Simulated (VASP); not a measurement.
SnO, 4 atoms in the cell. Symmetry: Pmn2_1, No. 31, orthorhombic system. Conventional cell: a = 3.542 Å, b = 5.990 Å, c = 3.788 Å, α = 90.00°, β = 90.00°, γ = 90.00°. Within 2.9 Å of Sn (site symmetry m) lie 3 O at 2.19 to 2.21 Å. O (site symmetry m) has 3 Sn at 2.19 to 2.21 Å and 4 O at 2.90 Å within 3.0 Å.  This cell differs from its parent crystal: ratio of the length along z to the lengths across it x 0.85, volume and fractional coordinates fixed.

```yaml
Program: VASP 6.6.1
Task: single point
Functional: PBEsol
Dispersion: D3(BJ)
Potentials_or_basis: VASP PAW PBE potentials, release 64 (Sn_d, O)
Cutoff: 520 eV
k_mesh: 10 × 6 × 8
Occupations: gaussian, width 0.05 eV
Spin: no spin polarisation
Dipole_correction: no
Further_INCAR_settings: ALGO = Normal; EDIFF = 1e-06; NBANDS = 28
```

Potentials or basis: VASP PAW PBE potentials, release 64 (Sn_d, O).

The run is started by

```bash
$ cat potpaw_PBE.64/Sn_d/POTCAR potpaw_PBE.64/O/POTCAR > POTCAR
$ mpirun -np 1 vasp_std > vasp.out
```

Hardware: 1 thread of Oxide Virtual Turin-like Processor, with other jobs on the host.

Question: How long does it take, and how much memory?

Answer: It took 7.4 min on 1 thread of Oxide Virtual Turin-like Processor, on a shared host, peak memory 0.32 GiB. Counts: scf iterations 14, k points 120.
